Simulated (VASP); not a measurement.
# KPt (P-6m2) in VASP: a series of runs, part 2 of 2

VASP 6.6.1. Earlier steps stand in the parts before.

**4. Single point, LDA**

This run uses another cell than the first one, of 22.41 Å³/atom.

INCAR reads:

```
SYSTEM = KPt
PREC = Accurate
ENCUT = 500
EDIFF = 1E-6
ISMEAR = 1
SIGMA = 0.05
LREAL = .False.
LASPH = .True.
NELM = 120
ALGO = Normal
ISIF = 2
LWAVE = .False.
LCHARG = .True.
LELF = .True.
LVHAR = .True.
NBANDS = 16
GGA_COMPAT = .False.
```

KPOINTS reads:

```
regular mesh
0
Gamma
  11 11 6
  0 0 0
```

POSCAR reads:

```
KPt
1.0
    3.0740670884      0.0000000000      0.0000000000
   -1.5370340564      2.6622204631      0.0000000000
    0.0000000000      0.0000000000      5.4760090729
K Pt
1 1
Direct
    0.3333333333      0.6666666667      0.5000000000
    0.0000000000      0.0000000000      0.0000000000
```

Potentials or basis: VASP PAW LDA potentials, release 64 (K_sv, Pt).

Started as:

```console
> cat potpaw_LDA.64/K_sv/POTCAR potpaw_LDA.64/Pt/POTCAR > POTCAR
> mpirun -np 1 vasp_std > vasp.out
```

OUTCAR:

```text
SYSTEM = KPt
   PREC = Accurate
   ENCUT = 500
   EDIFF = 1E-6
   ISMEAR = 1
   LREAL = .False.
   LASPH = .True.
   NELM = 120
   ISIF = 2

 ion  position               nearest neighbor table
   1  0.333  0.667  0.500-   2 3.26   2 3.26   2 3.26   2 3.26   2 3.26   2 3.26
   2  0.000  0.000  0.000-   1 3.26   1 3.26   1 3.26   1 3.26   1 3.26   1 3.26

  LATTYP: Found a hexagonal cell.
 ALAT       =     3.0740670884
 C/A-ratio  =     1.7813563971

  Lattice vectors:

 A1 = (   3.0740670884,   0.0000000000,   0.0000000000)
 A2 = (  -1.5370340564,   2.6622204631,   0.0000000000)
 A3 = (   0.0000000000,   0.0000000000,   5.4760090729)

Analysis of symmetry for initial positions (statically):
=====================================================================
 Subroutine PRICEL returns:
 Original cell was already a primitive cell.

 Routine SETGRP: Setting up the symmetry group for a
 hexagonal supercell.

 Subroutine GETGRP returns: Found 12 space group operations
 (whereof 12 operations were pure point group operations)
 out of a pool of 24 trial point group operations.

The static configuration has the point symmetry D_3h.

Analysis of symmetry for dynamics (positions and initial velocities):
=====================================================================
 Subroutine PRICEL returns:
 Original cell was already a primitive cell.

 Routine SETGRP: Setting up the symmetry group for a
 hexagonal supercell.

 Subroutine GETGRP returns: Found 12 space group operations
 (whereof 12 operations were pure point group operations)
 out of a pool of 24 trial point group operations.

The dynamic configuration has the point symmetry D_3h.

 Subroutine INISYM returns: Found 12 space group operations
 (whereof 12 operations are pure point group operations),
 and found     1 'primitive' translations

----------------------------------------------------------------------------------------

                                     Primitive cell

  volume of cell :      44.8148

  direct lattice vectors                    reciprocal lattice vectors
     3.074067088  0.000000000  0.000000000     0.325301944  0.187813208  0.000000000
    -1.537034056  2.662220463  0.000000000     0.000000000  0.375626292  0.000000000
     0.000000000  0.000000000  5.476009073     0.000000000  0.000000000  0.182614745

  length of vectors
     3.074067088  3.074067580  5.476009073     0.375626352  0.375626292  0.182614745

  position of ions in fractional coordinates (direct lattice)
     0.333333333  0.666666667  0.500000000
     0.000000000  0.000000000  0.000000000

  ion indices of the primitive-cell ions
   primitive index   ion index
                 1           1
                 2           2

----------------------------------------------------------------------------------------

 KPOINTS: regular mesh

Automatic generation of k-mesh.
 Grid dimensions read from file:
 generate k-points for:   11   11    6

 Generating k-lattice:

  Cartesian coordinates                     Fractional coordinates (reciprocal lattice)
     0.029572904  0.017073928  0.000000000     0.090909091 -0.000000000  0.000000000
     0.000000000  0.034147845  0.000000000     0.000000000  0.090909091  0.000000000
     0.000000000  0.000000000  0.030435791     0.000000000  0.000000000  0.166666667

  Length of vectors
     0.034147850  0.034147845  0.030435791

  Shift w.r.t. Gamma in fractional coordinates (k-lattice)
     0.000000000  0.000000000  0.000000000

 Subroutine IBZKPT returns following result:
 ===========================================

 Found     64 irreducible k-points:

 Following reciprocal coordinates:
            Coordinates               Weight
  0.000000  0.000000  0.000000      1.000000
  0.090909  0.000000  0.000000      6.000000
  0.181818  0.000000  0.000000      6.000000
  0.272727  0.000000  0.000000      6.000000
  0.363636  0.000000  0.000000      6.000000
  0.454545  0.000000  0.000000      6.000000
[... 16 lines left out ...]
  0.090909  0.090909  0.166667     12.000000
  0.181818  0.090909  0.166667     24.000000
 [... further k-points ...]
   k-points           NKPTS =     64   k-points in BZ     NKDIM =     64   number of bands    NBANDS=     16
   number of dos      NEDOS =    301   number of ions     NIONS =      2
   total plane-waves  NPLWV =  23040
   dimension x,y,z NGX =    24 NGY =   24 NGZ =   40
   dimension x,y,z NGXF=    48 NGYF=   48 NGZF=   80
   ions per type =               1   1
   NGX,Y,Z   is equivalent  to a cutoff of  12.98, 12.98, 12.14 a.u.
   NGXF,Y,Z  is equivalent  to a cutoff of  25.96, 25.96, 24.29 a.u.
 SYSTEM =  KPt
   PREC   = accura    normal or accurate (medium, high low for compatibility)
   ISTART =      0    job   : 0-new  1-cont  2-samecut
   ICHARG =      2    charge: 1-file 2-atom 10-const
   ISPIN  =      1    spin polarized calculation?
   LNONCOLLINEAR =      F non collinear calculations
   LSORBIT =      F    spin-orbit coupling
   LASPH  =      T    aspherical Exc in radial PAW
   ENCUT  =  500.0 eV  36.75 Ry    6.06 a.u.   5.60  5.60  9.98*2*pi/ulx,y,z
   NELM   =    120;   NELMIN=  2; NELMDL= -5     # of ELM steps
   EDIFF  = 0.1E-05   stopping-criterion for ELM
   LREAL  =      F    real-space projection
   EDIFFG = 0.1E-04   stopping-criterion for IOM
   NSW    =      0    number of steps for IOM
   IBRION =     -1    ionic relax: 0-MD 1-quasi-New 2-CG
   NFREE  =      0    steps in history (QN), initial steepest desc. (CG)
   ISIF   =      2    stress and relaxation
   ISYM   =      2    0-nonsym 1-usesym 2-fastsym
   POTIM  = 0.5000    time-step for ionic-motion
   TEBEG  =    0.0;   TEEND  =   0.0 temperature during run
   PSTRESS=    0.0 pullay stress
   NELECT =      19.0000    total number of electrons
   NUPDOWN=      -1.0000    fix difference up-down
   EMIN   =  10.00;   EMAX   =-10.00  energy-range for DOS
   EFERMI =   0.00;   METHOD = LEGACY
   ISMEAR =     1;   SIGMA  =   0.05  broadening in eV -4-tet -1-fermi 0-gaus
   EFERMI_NEDOS =   21; number of points for ismear=-14 and -15
   IALGO  =     38    algorithm
   IMIX   =      4    mixing-type and parameters
     AMIX     =   0.40;   BMIX     =  1.00
     AMIX_MAG =   1.60;   BMIX_MAG =  1.00
  volume/ion in A,a.u.               =      22.41       151.21
  Fermi-wavevector in a.u.,A,eV,Ry     =   1.229850  2.324080 20.579238  1.512531
  Thomas-Fermi vector in A             =   2.364721
   LORBIT       =      0    0 simple, 1 ext, 2 COOP (PROOUT), +10 PAW based schemes
   GGA     = CA    functional components
   LHFCALC =     F    Hartree Fock is set to
   AEXX    =    0.0000 exact exchange contribution
   IVDW    =     0    specifies the selected vdW correction
   LEPSILON=     F    determine dielectric tensor
   LRPA    =     F    only Hartree local field effects (RPA)
 non-spin polarized calculation
 Methfessel and Paxton  Order N= 1 SIGMA  =   0.05
  energy-cutoff  :      500.00
  volume of cell :       44.81
 maximum number of plane-waves:      1157
 NGX is ok and might be reduce to    24

 number of electron      18.9999997 magnetization

 Free energy of the ion-electron system (eV)
  ---------------------------------------------------
  ext. energy  EPLUGINS =         0.00000000
  ---------------------------------------------------
  free energy    TOTEN  =        -8.04238155 eV

  energy without entropy =       -8.04181088  energy(sigma->0) =       -8.04219133

 E-fermi :   4.4815     XC(G=0): -10.6317

 val. band max:        4.3206394427   @ k =   0.0909   0.0000   0.3333
 cond. band min:       4.4904313969   @ k =   0.4545   0.0000   0.5000
 fundamental gap:      0.1697919542
 Fermi energy:         4.4814938747

 k-point     1 :       0.0000    0.0000    0.0000
  band No.  band energies     occupation
      1     -27.2141      2.00000
      2     -10.7244      2.00000
      3      -9.9713      2.00000
      4      -9.9713      2.00000
      5      -1.4774      2.00000
      6       1.4462      2.00000
[... 8 lines left out ...]
     15      13.4240      0.00000
     16      13.4311      0.00000
[... 419 lines left out ...]
 k-point    24 :       0.1818    0.0909    0.1667
  band No.  band energies     occupation
      1     -27.0284      2.00000
      2     -10.9265      2.00000
      3     -10.5416      2.00000
      4     -10.2184      2.00000
      5       0.1279      2.00000
      6       1.8964      2.00000
[... 8 lines left out ...]
     15      12.1667      0.00000
     16      12.7242      0.00000

 [... further k-points ...]

------------------------ aborting loop because EDIFF is reached ----------------------------------------

  FORCE on cell =-STRESS in cart. coord.  units (eV):
  Direction    XX          YY          ZZ          XY          YZ          ZX
  --------------------------------------------------------------------------------------
  -------------------------------------------------------------------------------------
  Total       -2.6850461     -2.6850466     -2.5499509      0.0000005     -0.0000000      0.0000000
  in kB      -95.9932740    -95.9932936    -91.1634763      0.0000185     -0.0000000      0.0000000
  external PRESSURE =     -94.3833480 kB  Pullay stress =       0.0000000 kB

 VOLUME and BASIS-vectors are now :
 -----------------------------------------------------------------------------
  energy-cutoff  :      500.00
  volume of cell :       44.81
      direct lattice vectors                 reciprocal lattice vectors
     3.074067088  0.000000000  0.000000000     0.325301944  0.187813208  0.000000000
    -1.537034056  2.662220463  0.000000000     0.000000000  0.375626292  0.000000000
     0.000000000  0.000000000  5.476009073     0.000000000  0.000000000  0.182614745

 POSITION                                       TOTAL-FORCE (eV/Angst)
 -----------------------------------------------------------------------------------
     -0.00000      1.77481      2.73800         0.000000     -0.000000      0.000000
      0.00000      0.00000      0.00000        -0.000000      0.000000      0.000000
 -----------------------------------------------------------------------------------
    total drift:                                0.000000      0.000000     -0.000000

  FREE ENERGIE OF THE ION-ELECTRON SYSTEM (eV)
  ---------------------------------------------------
  free  energy   TOTEN  =        -8.0423815475 eV

  energy  without entropy=       -8.0418108835  energy(sigma->0) =       -8.04219133
```

OSZICAR:

```text
N       E                     dE             d eps       ncg     rms          rms(c)
DAV:   1     0.115226339548E+03    0.11523E+03   -0.86720E+03  2096   0.103E+03
DAV:   2    -0.355122747250E+01   -0.11878E+03   -0.11100E+03  2568   0.291E+02
DAV:   3    -0.841836973745E+01   -0.48671E+01   -0.48313E+01  3632   0.460E+01
DAV:   4    -0.846413329264E+01   -0.45764E-01   -0.45752E-01  2320   0.384E+00
DAV:   5    -0.846535143481E+01   -0.12181E-02   -0.12181E-02  3152   0.494E-01    0.797E+00
DAV:   6    -0.815363099595E+01    0.31172E+00   -0.10818E+00  2088   0.610E+00    0.390E+00
DAV:   7    -0.806774275121E+01    0.85888E-01   -0.13162E-01  2600   0.244E+00    0.336E+00
DAV:   8    -0.804369941043E+01    0.24043E-01   -0.85757E-02  2608   0.189E+00    0.864E-01
DAV:   9    -0.804250239926E+01    0.11970E-02   -0.78354E-03  2496   0.769E-01    0.154E-01
DAV:  10    -0.804238630373E+01    0.11610E-03   -0.81787E-04  2424   0.191E-01    0.465E-02
DAV:  11    -0.804238169532E+01    0.46084E-05   -0.23651E-05  3064   0.411E-02    0.837E-03
DAV:  12    -0.804238154747E+01    0.14785E-06   -0.15085E-06  1816   0.898E-03
   1 F= -.80423815E+01 E0= -.80421913E+01  d E =-.570664E-03
```

It took 24 s on 1 thread of Intel Xeon 8481C, shared host; peak memory 0.17 GiB.

What came out:

- Free energy: -8.0424 eV
- Pressure: -9.4 GPa
- Band gap on the k mesh: zero (an odd number of electrons rules out a gap without spin polarisation)

Stress tensor (GPa, compression positive):
```
-9.60  0.00  0.00
 0.00 -9.60  0.00
 0.00  0.00 -9.12
```

Levels at points of the mesh, in eV from the Fermi level:
```csv
k point,band 6,band 7,band 8,band 9,band 10,band 11,band 12,band 13,band 14,band 15
"(0.00, 0.00, 0.00)",-3.04,-2.08,-2.08,-0.85,-0.85,1.61,1.71,5.66,5.66,8.94
"(0.00, 0.00, 0.50)",-2.25,-2.09,-2.09,-1.45,-0.86,-0.86,2.91,5.78,5.78,8.93
```

Caveat: the cell stands under tension; spin-orbit coupling is left out, which moves the levels of the heavy elements.

**5. Single point, LDA**

This run uses another cell than the first one, of 19.28 Å³/atom.

INCAR reads:

```
PREC = Accurate
ENCUT = 500
EDIFF = 1E-6
ISMEAR = 1
SIGMA = 0.05
LREAL = F
LASPH = T
NELM = 120
ALGO = Normal
ISIF = 2
LWAVE = F
LCHARG = F
NBANDS = 16
GGA_COMPAT = F
```

KPOINTS reads:

```
regular mesh
0
Gamma
  11 11 6
```

POSCAR reads:

```
KPt
1.0
    2.9238680130      0.0000000000      0.0000000000
   -1.4619344937      2.5321442349      0.0000000000
    0.0000000000      0.0000000000      5.2084509890
K Pt
1 1
Direct
    0.3333333333      0.6666666667      0.5000000000
    0.0000000000      0.0000000000      0.0000000000
```

Started as:

```console
> cat potpaw_LDA.64/K_sv/POTCAR potpaw_LDA.64/Pt/POTCAR > POTCAR
> mpirun -np 1 vasp_std > vasp.out
```

Wall time 22 s (1 thread of Intel Xeon 8481C, shared host); peak memory 0.17 GiB.

The run converged. Its results:

* Free energy: -8.2863 eV
* Pressure: -2.1 GPa
* Band gap on the k mesh: zero (an odd number of electrons rules out a gap without spin polarisation)

Stress tensor (GPa, compression positive):
```
-3.31  0.00  0.00
 0.00 -3.31  0.00
 0.00  0.00  0.23
```

Levels at points of the mesh, in eV from the Fermi level:
```tsv
k point	band 8	band 9	band 10	band 11	band 12	band 13
(0.00, 0.00, 0.00)	-2.65	-1.07	-1.07	1.81	1.87	5.64
(0.00, 0.00, 0.50)	-2.62	-1.44	-1.07	-1.07	2.66	5.80
```

Caveat: spin-orbit coupling is left out, which moves the levels of the heavy elements.

**6. The runs side by side**

```csv
cell,gap on the mesh (eV),pressure (GPa)
"a = 2.950, b = 2.950, c = 5.255 Å, angles 90.0, 90.0, 120.0°, 2 atoms",none,-3.8
"a = 3.026, b = 3.026, c = 5.390 Å, angles 90.0, 90.0, 120.0°, 2 atoms",none,-7.7
"a = 3.074, b = 3.074, c = 5.476 Å, angles 90.0, 90.0, 120.0°, 2 atoms",none,-9.4
"a = 2.924, b = 2.924, c = 5.208 Å, angles 90.0, 90.0, 120.0°, 2 atoms",none,-2.1
```

Alike in all rows: task single point; level LDA; potentials or basis VASP PAW LDA potentials, release 64 (K_sv, Pt); no spin polarisation; k mesh 11 × 11 × 6; cutoff (eV) 500; smearing methfessel-paxton 0.05 eV.

Caveats: spin-orbit coupling is left out, which moves the levels of the heavy elements; the cell stands under tension (at least some runs).

Absolute energies hang on the potentials; compare differences alone.

The gap in the log of VASP goes by the Fermi energy; the results here count the filled bands.